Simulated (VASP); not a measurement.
# Te2Mo in VASP: further runs

The runs below take Te2Mo through single point, with PBE.

All numbers are computed with VASP 6.6.1; they aren't measurements. Logs are shortened: lines on timing, memory, paths and dates and some standing lists are left out, and cuts for length are marked.

### 1 The cell of the first run

The cell holds a slab with vacuum, 3 atoms: a = 3.419 Å, b = 3.419 Å, c = 31.534 Å, α = 90.00°, β = 90.00°, γ = 120.00°.

### 2 Single point, PBE (strain -4.0%)

Input file INCAR:

```
ALGO = Normal ; DIPOL = 0.5 0.5 0.285
EDIFF = 1E-6 ; ENCUT = 520
GGA = PE ; IDIPOL = 3
ISIF = 2 ; ISMEAR = -1
LASPH = T ; LCHARG = F
LDIPOL = T ; LREAL = F
LWAVE = F ; NBANDS = 20
NELM = 100 ; PREC = Accurate
SIGMA = 0.02
```

Input file KPOINTS:

```
k-points
0
Gamma
  12 12 1
```

Input file POSCAR:

```
Te2Mo
1.0
    3.4189067130      0.0000000000      0.0000000000
   -1.7094533565      2.9608600667      0.0000000000
    0.0000000000      0.0000000000     31.5341825584
Mo Te
1 2
Direct
    0.3333333333      0.6666666667      0.2854045759
    0.6666666667      0.3333333333      0.3438544772
    0.6666666667      0.3333333333      0.2269546747
```

Potentials or basis: VASP PAW PBE potentials, release 64 (Mo_sv, Te).

The run is started by

```sh
$ cat potpaw_PBE.64/Mo_sv/POTCAR potpaw_PBE.64/Te/POTCAR > POTCAR
$ mpirun -np 1 vasp_std > vasp.out
```

OUTCAR:

```text
EDIFF = 1E-6
   ENCUT = 520
   GGA = PE
   ISIF = 2
   ISMEAR = -1
   LASPH = T
   LREAL = F
   NELM = 100
   PREC = Accurate

 ion  position               nearest neighbor table
   1  0.333  0.667  0.285-   3 2.70   3 2.70   3 2.70   2 2.70   2 2.70   2 2.70
   2  0.667  0.333  0.344-   1 2.70   1 2.70   1 2.70
   3  0.667  0.333  0.227-   1 2.70   1 2.70   1 2.70

  LATTYP: Found a hexagonal cell.
 ALAT       =     3.4189067130
 C/A-ratio  =     9.2234697245

  Lattice vectors:

 A1 = (   3.4189067130,   0.0000000000,   0.0000000000)
 A2 = (  -1.7094533565,   2.9608600667,   0.0000000000)
 A3 = (   0.0000000000,   0.0000000000,  31.5341825584)

Analysis of symmetry for initial positions (statically):
=====================================================================
 Subroutine PRICEL returns:
 Original cell was already a primitive cell.

 Routine SETGRP: Setting up the symmetry group for a
 hexagonal supercell.

 Subroutine GETGRP returns: Found 12 space group operations
 (whereof  6 operations were pure point group operations)
 out of a pool of 24 trial point group operations.

The static configuration has the point symmetry C_3v.
 The point group associated with its full space group is D_3h.

Analysis of symmetry for dynamics (positions and initial velocities):
=====================================================================
 Subroutine PRICEL returns:
 Original cell was already a primitive cell.

 Routine SETGRP: Setting up the symmetry group for a
 hexagonal supercell.

 Subroutine GETGRP returns: Found 12 space group operations
 (whereof  6 operations were pure point group operations)
 out of a pool of 24 trial point group operations.

The dynamic configuration has the point symmetry C_3v.
 The point group associated with its full space group is D_3h.

 Subroutine INISYM returns: Found 12 space group operations
 (whereof  6 operations are pure point group operations),
 and found     1 'primitive' translations

----------------------------------------------------------------------------------------

                                     Primitive cell

  volume of cell :     319.2175

  direct lattice vectors                    reciprocal lattice vectors
     3.418906713  0.000000000  0.000000000     0.292491163  0.168869852  0.000000000
    -1.709453357  2.960860067  0.000000000     0.000000000  0.337739703  0.000000000
     0.000000000  0.000000000 31.534182558     0.000000000  0.000000000  0.031711620

  length of vectors
     3.418906713  3.418906713 31.534182558     0.337739703  0.337739703  0.031711620

  position of ions in fractional coordinates (direct lattice)
     0.333333333  0.666666667  0.285404576
     0.666666667  0.333333333  0.343854477
     0.666666667  0.333333333  0.226954675

  ion indices of the primitive-cell ions
   primitive index   ion index
                 1           1
                 2           2
                 3           3

----------------------------------------------------------------------------------------

 KPOINTS: k-points

Automatic generation of k-mesh.
 Grid dimensions read from file:
 generate k-points for:   12   12    1

 Generating k-lattice:

  Cartesian coordinates                     Fractional coordinates (reciprocal lattice)
     0.024374264  0.014072488  0.000000000     0.083333333 -0.000000000  0.000000000
     0.000000000  0.028144975  0.000000000     0.000000000  0.083333333  0.000000000
     0.000000000  0.000000000  0.031711620     0.000000000  0.000000000  1.000000000

  Length of vectors
     0.028144975  0.028144975  0.031711620

  Shift w.r.t. Gamma in fractional coordinates (k-lattice)
     0.000000000  0.000000000  0.000000000

 Subroutine IBZKPT returns following result:
 ===========================================

 Found     19 irreducible k-points:

 Following reciprocal coordinates:
            Coordinates               Weight
  0.000000  0.000000  0.000000      1.000000
  0.083333  0.000000  0.000000      6.000000
  0.166667  0.000000  0.000000      6.000000
  0.250000 -0.000000  0.000000      6.000000
  0.333333  0.000000  0.000000      6.000000
  0.416667 -0.000000  0.000000      6.000000
[... 11 lines left out ...]
  0.333333  0.250000  0.000000     12.000000
  0.333333  0.333333  0.000000      2.000000
   k-points           NKPTS =     19   k-points in BZ     NKDIM =     19   number of bands    NBANDS=     20
   number of dos      NEDOS =    301   number of ions     NIONS =      3
   total plane-waves  NPLWV = 188160
   dimension x,y,z NGX =    28 NGY =   28 NGZ =  240
   dimension x,y,z NGXF=    56 NGYF=   56 NGZF=  480
   ions per type =               1   2
   NGX,Y,Z   is equivalent  to a cutoff of  13.62, 13.62, 12.65 a.u.
   NGXF,Y,Z  is equivalent  to a cutoff of  27.23, 27.23, 25.31 a.u.
 SYSTEM =  unknown system
   PREC   = accura    normal or accurate (medium, high low for compatibility)
   ISTART =      0    job   : 0-new  1-cont  2-samecut
   ICHARG =      2    charge: 1-file 2-atom 10-const
   ISPIN  =      1    spin polarized calculation?
   LNONCOLLINEAR =      F non collinear calculations
   LSORBIT =      F    spin-orbit coupling
   LASPH  =      T    aspherical Exc in radial PAW
   ENCUT  =  520.0 eV  38.22 Ry    6.18 a.u.   6.36  6.36 58.63*2*pi/ulx,y,z
   NELM   =    100;   NELMIN=  2; NELMDL= -5     # of ELM steps
   EDIFF  = 0.1E-05   stopping-criterion for ELM
   LREAL  =      F    real-space projection
   EDIFFG = 0.1E-04   stopping-criterion for IOM
   NSW    =      0    number of steps for IOM
   IBRION =     -1    ionic relax: 0-MD 1-quasi-New 2-CG
   NFREE  =      0    steps in history (QN), initial steepest desc. (CG)
   ISIF   =      2    stress and relaxation
   ISYM   =      2    0-nonsym 1-usesym 2-fastsym
   POTIM  = 0.5000    time-step for ionic-motion
   TEBEG  =    0.0;   TEEND  =   0.0 temperature during run
   PSTRESS=    0.0 pullay stress
   NELECT =      26.0000    total number of electrons
   NUPDOWN=      -1.0000    fix difference up-down
   EMIN   =  10.00;   EMAX   =-10.00  energy-range for DOS
   EFERMI =   0.00;   METHOD = LEGACY
   ISMEAR =    -1;   SIGMA  =   0.02  broadening in eV -4-tet -1-fermi 0-gaus
   EFERMI_NEDOS =   21; number of points for ismear=-14 and -15
   IALGO  =     38    algorithm
   IMIX   =      4    mixing-type and parameters
     AMIX     =   0.40;   BMIX     =  1.00
     AMIX_MAG =   1.60;   BMIX_MAG =  1.00
  volume/ion in A,a.u.               =     106.41       718.06
  Fermi-wavevector in a.u.,A,eV,Ry     =   0.709638  1.341022  6.851710  0.503587
  Thomas-Fermi vector in A             =   1.796273
   LORBIT       =      0    0 simple, 1 ext, 2 COOP (PROOUT), +10 PAW based schemes
   GGA     = PE    functional components
   LHFCALC =     F    Hartree Fock is set to
   AEXX    =    0.0000 exact exchange contribution
   IVDW    =     0    specifies the selected vdW correction
   LEPSILON=     F    determine dielectric tensor
   LRPA    =     F    only Hartree local field effects (RPA)
 non-spin polarized calculation
  energy-cutoff  :      520.00
  volume of cell :      319.22
 maximum number of plane-waves:      8651
 NGX is ok and might be reduce to    28
   NGX = 13   NGY = 13   NGZ =117

 dipolmoment           0.000000      0.000000     -0.000003 electrons x Angstroem

 number of electron      25.9999999 magnetization

 dipolmoment           0.000000      0.000000      0.000007 electrons x Angstroem

 Free energy of the ion-electron system (eV)
  ---------------------------------------------------
  ext. energy  EPLUGINS =         0.00000000
  ---------------------------------------------------
  free energy    TOTEN  =       -17.91017496 eV

  energy without entropy =      -17.91017496  energy(sigma->0) =      -17.91017496

 E-fermi :  -1.2872     XC(G=0):  -2.7877

 val. band max:       -1.7525250407   @ k =   0.5000  -0.0000   0.0000
 cond. band min:      -0.5608490049   @ k =   0.1667   0.1667   0.0000
 fundamental gap:      1.1916760357
 Fermi energy:        -1.2872249150

 k-point     1 :       0.0000    0.0000    0.0000
  band No.  band energies     occupation
      1     -62.3473      2.00000
      2     -36.5765      2.00000
      3     -36.3554      2.00000
      4     -36.3554      2.00000
      5     -14.7467      2.00000
      6     -13.8548      2.00000
[... 12 lines left out ...]
     19       2.5370      0.00000
     20       3.0328      0.00000

 k-point     2 :       0.0833    0.0000    0.0000
  band No.  band energies     occupation
      1     -62.3463      2.00000
      2     -36.5740      2.00000
      3     -36.3673      2.00000
      4     -36.3582      2.00000
      5     -14.6377      2.00000
      6     -13.7758      2.00000
[... 12 lines left out ...]
     19       2.6651      0.00000
     20       3.1550      0.00000

 k-point     3 :       0.1667    0.0000    0.0000
  band No.  band energies     occupation
      1     -62.3437      2.00000
      2     -36.5669      2.00000
      3     -36.3996      2.00000
      4     -36.3657      2.00000
      5     -14.3195      2.00000
      6     -13.5455      2.00000
[... 12 lines left out ...]
     19       3.0344      0.00000
     20       3.5087      0.00000

 k-point     4 :       0.2500   -0.0000    0.0000
  band No.  band energies     occupation
      1     -62.3401      2.00000
      2     -36.5573      2.00000
      3     -36.4433      2.00000
      4     -36.3759      2.00000
      5     -13.8211      2.00000
      6     -13.1867      2.00000
[... 314 lines left out ...]
 k-point    18 :       0.3333    0.2500    0.0000
  band No.  band energies     occupation
      1     -62.3315      2.00000
      2     -36.5344      2.00000
      3     -36.4997      2.00000
      4     -36.4466      2.00000
      5     -12.1068      2.00000
      6     -11.9856      2.00000
[... 12 lines left out ...]
     19       4.3185      0.00000
     20       5.3007      0.00000

 k-point    19 :       0.3333    0.3333    0.0000
  band No.  band energies     occupation
      1     -62.3310      2.00000
      2     -36.5331      2.00000
      3     -36.4865      2.00000
      4     -36.4671      2.00000
      5     -11.9804      2.00000
      6     -11.8947      2.00000
[... 12 lines left out ...]
     19       3.5350      0.00000
     20       5.4878      0.00000

------------------------ aborting loop because EDIFF is reached ----------------------------------------

 vacuum level on the upper side and lower side of the slab       (xc-potential included)        -0.007        -0.007

  FORCE on cell =-STRESS in cart. coord.  units (eV):
  Direction    XX          YY          ZZ          XY          YZ          ZX
  --------------------------------------------------------------------------------------
  -------------------------------------------------------------------------------------
  Total        3.2410806      3.2410806      0.9489032      0.0000000      0.0000000      0.0000000
  in kB       16.2672337     16.2672337      4.7626185      0.0000000      0.0000000      0.0000000
  external PRESSURE =      12.4323620 kB  Pullay stress =       0.0000000 kB

 VOLUME and BASIS-vectors are now :
 -----------------------------------------------------------------------------
  energy-cutoff  :      520.00
  volume of cell :      319.22
      direct lattice vectors                 reciprocal lattice vectors
     3.418906713  0.000000000  0.000000000     0.292491163  0.168869852  0.000000000
    -1.709453357  2.960860067  0.000000000     0.000000000  0.337739703  0.000000000
     0.000000000  0.000000000 31.534182558     0.000000000  0.000000000  0.031711620

 POSITION                                       TOTAL-FORCE (eV/Angst)
 -----------------------------------------------------------------------------------
     -0.00000      1.97391      9.00000         0.000000     -0.000000     -0.000000
      1.70945      0.98695     10.84317        -0.000000      0.000000      0.260621
      1.70945      0.98695      7.15683        -0.000000      0.000000     -0.260621
 -----------------------------------------------------------------------------------
    total drift:                                0.000000     -0.000000      0.000105

  FREE ENERGIE OF THE ION-ELECTRON SYSTEM (eV)
  ---------------------------------------------------
  free  energy   TOTEN  =       -17.9101749607 eV

  energy  without entropy=      -17.9101749607  energy(sigma->0) =      -17.91017496

 vacuum level on the upper side and lower side of the slab         2.993         2.993
```

Wall time 95 s (1 thread of Intel Xeon 6975P-C (Granite Rapids), shared host); peak memory 0.52 GiB.

What came out:

- Free energy: -17.9102 eV
- Largest force: 0.261 eV/Å
- Band gap on the k mesh: 1.19 eV, indirect (least direct gap 1.41 eV)

Forces on the atoms (eV/Å):
```
Mo   0.000  0.000  0.000
Te   0.000  0.000  0.261
Te   0.000  0.000 -0.261
```

Caveat: the cell differs from its parent crystal (strain -4.0%); spin-orbit coupling is left out, which moves the levels of the heavy elements.

### 3 Single point, PBE (strain -3.0%)

Input file INCAR:

```
PREC     = Accurate       # precision mode
ENCUT    = 520            # plane-wave cutoff, eV
EDIFF    = 1E-6           # SCF threshold, eV
ISMEAR   = -1             # smearing method
SIGMA    = 0.02           # smearing width, eV
LREAL    = False          # projectors in reciprocal space
LASPH    = True           # aspherical terms in the spheres
NELM     = 100            # most SCF steps
ALGO     = Normal         # electronic algorithm
ISIF     = 2              # what is computed and relaxed
LWAVE    = False          # write WAVECAR
LCHARG   = True           # write CHGCAR
LDIPOL   = True         
IDIPOL   = 3            
DIPOL    = 0.5 0.5 0.285
GGA      = PE             # functional
LELF     = True           # ELF
LVHAR    = True         
LVACPOTAV= True         
NBANDS   = 20             # bands
```

Input file KPOINTS:

```
regular mesh
0
Gamma
  12 12 1
```

Input file POSCAR:

```
Te2Mo
1.0
    3.4545203246      0.0000000000      0.0000000000
   -1.7272601623      2.9917023590      0.0000000000
    0.0000000000      0.0000000000     31.5341825584
Mo Te
1 2
Direct
    0.3333333333      0.6666666667      0.2854045759
    0.6666666667      0.3333333333      0.3434053897
    0.6666666667      0.3333333333      0.2274037622
```

Potentials or basis: VASP PAW PBE potentials, release 64 (Mo_sv, Te).

The run is started by

```sh
$ cat potpaw_PBE.64/Mo_sv/POTCAR potpaw_PBE.64/Te/POTCAR > POTCAR
$ mpirun -np 1 vasp_std > vasp.out
```

Wall time 98 s (1 thread of Intel Xeon 6975P-C (Granite Rapids), shared host); peak memory 0.52 GiB.

It converged, with:

- Free energy: -17.9617 eV
- Largest force: 0.256 eV/Å
- Band gap on the k mesh: 1.24 eV, indirect (least direct gap 1.31 eV)

Forces in eV/Å, atoms in the order of the input:
```
Mo   0.000  0.000  0.000
Te   0.000  0.000  0.256
Te   0.000  0.000 -0.256
```

Levels at points of the mesh, in eV from the valence-band top:
```
           k point  band 11  band 12  band 13  band 14  band 15  band 16
(0.00, 0.00, 0.00)    -0.75    -0.75    -0.72     3.37     3.37     3.65
(0.50, 0.00, 0.00)    -1.82    -0.82    -0.09     1.62     1.86     3.34
```

Caveat: the cell differs from its parent crystal (strain -3.0%); spin-orbit coupling is left out, which moves the levels of the heavy elements.
